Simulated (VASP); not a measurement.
Crystal: InPd.

```
In Pd
1.0
     3.27188    0.00000    0.00000
     0.00000    3.27188    0.00000
     0.00000    0.00000    3.27188
In Pd
1 1
Direct
  0.00000 0.00000 0.00000
  0.50000 0.50000 0.50000
```

Base run:

| Quantity | Value |
| --- | --- |
| Program | VASP 6.6.1 |
| Functional | PBE |
| Potentials or basis | VASP PAW PBE potentials, release 64 (In_d, Pd) |
| Cutoff | 500 eV |
| k mesh | 10 × 10 × 10 |
| Occupations | gaussian, width 0.05 eV |
| Spin | no spin polarisation |

Its results: band gap on the k mesh zero (an odd number of electrons rules out a gap without spin polarisation); pressure 4.0 GPa.

Q: The run is repeated on the same cell with these changes: functional from PBE to PBEsol. What comes out?

A: Band gap on the k mesh zero (an odd number of electrons rules out a gap without spin polarisation); pressure -2.5 GPa.

PBEsol binds more tightly than PBE, so the same cell stands under less pressure.

Caveats: spin-orbit coupling is left out, which moves the levels of the heavy elements; the cell stands under pressure (at least some runs); the PAW data sets were made with another functional, which shifts forces and pressure a little (at least some runs).

Wall-clock times with 2 atoms in the input: PBE single point, 13 s; PBEsol single point, 13 s. They ran on one MPI rank of Intel Xeon Platinum 8259CL (Skylake/Cascade Lake). Launch command: `mpirun -np 1 vasp_std > vasp.out`. The times give a sense of scale, and aren't a controlled comparison. The hosts were shared with other jobs.
